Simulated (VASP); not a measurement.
Write the native input for VASP 6.6.1 that does the following.

* Task: single point
* Functional: PBE
* Dispersion: D3(BJ)
* Potentials or basis: VASP PAW PBE potentials, release 64 (Nb_sv, N)
* Cutoff: 520 eV
* k mesh: 9 × 9 × 1
* Occupations: gaussian, width 0.1 eV
* Spin: collinear spin
* Starting moments: [0.0, 0.0, 0.0, 3.0] μB
* Dipole correction: yes
* Further INCAR settings: ALGO = Normal; EDIFF = 1e-06; NBANDS = 30; NELMDL = -8

The structure of NbN lies in POSCAR:

```
NbN
1.0
    3.1149508386      0.0000000000      0.0000000000
   -1.5574754193      2.6976265578      0.0000000000
    0.0000000000      0.0000000000     19.2644701029
Nb N
2 2
Direct
    0.3333333333      0.6666666667      0.3251825806
    0.6666666667      0.3333333333      0.2076361290
    0.0000000000      0.0000000000      0.2664093548
    0.5555555556      0.4444444444      0.3994124968
```

One way to write it, as run:

INCAR

```
PREC     = Accurate       # precision mode
ENCUT    = 520            # plane-wave cutoff, eV
EDIFF    = 1E-6           # SCF threshold, eV
ISMEAR   = 0              # smearing method
SIGMA    = 0.1            # smearing width, eV
LREAL    = F              # projectors in reciprocal space
LASPH    = T              # aspherical terms in the spheres
NELM     = 200            # most SCF steps
ALGO     = Normal         # electronic algorithm
ISIF     = 2              # what is computed and relaxed
LWAVE    = F              # write WAVECAR
LCHARG   = T              # write CHGCAR
ISPIN    = 2              # spin polarisation
MAGMOM   = 0 0 0 3        # initial moments
LORBIT   = 11             # projections on sites
LMAXMIX  = 4              # l up to which the mixer works
LDIPOL   = T            
IDIPOL   = 3            
DIPOL    = 0.5 0.5 0.300
GGA      = PE             # functional
IVDW     = 12             # dispersion correction
LELF     = T              # ELF
LVHAR    = T            
LVACPOTAV= T            
NBANDS   = 30             # bands
GGA_COMPAT= F            
NELMDL   = -8
```

KPOINTS

```
Automatic mesh
0
Gamma
  9 9 1
```

Potentials or basis: VASP PAW PBE potentials, release 64 (Nb_sv, N).

Run with:

```console
$ cat potpaw_PBE.64/Nb_sv/POTCAR potpaw_PBE.64/N/POTCAR > POTCAR
$ mpirun -np 1 vasp_std > vasp.out
```

It gave:

The largest force is 5.138 eV/Å and the band gap on the k mesh is 0.05 eV (least direct gap 0.27 eV). The net moment is 0.00 μB per cell. The valence electrons inside the program's atomic spheres are Nb 10.79, 10.68; N 3.79, 3.54 and the dispersion energy per atom is -0.300 eV.

It took 13 min on 1 thread of Oxide Virtual Turin-like Processor, on a shared host, peak memory 0.41 GiB.
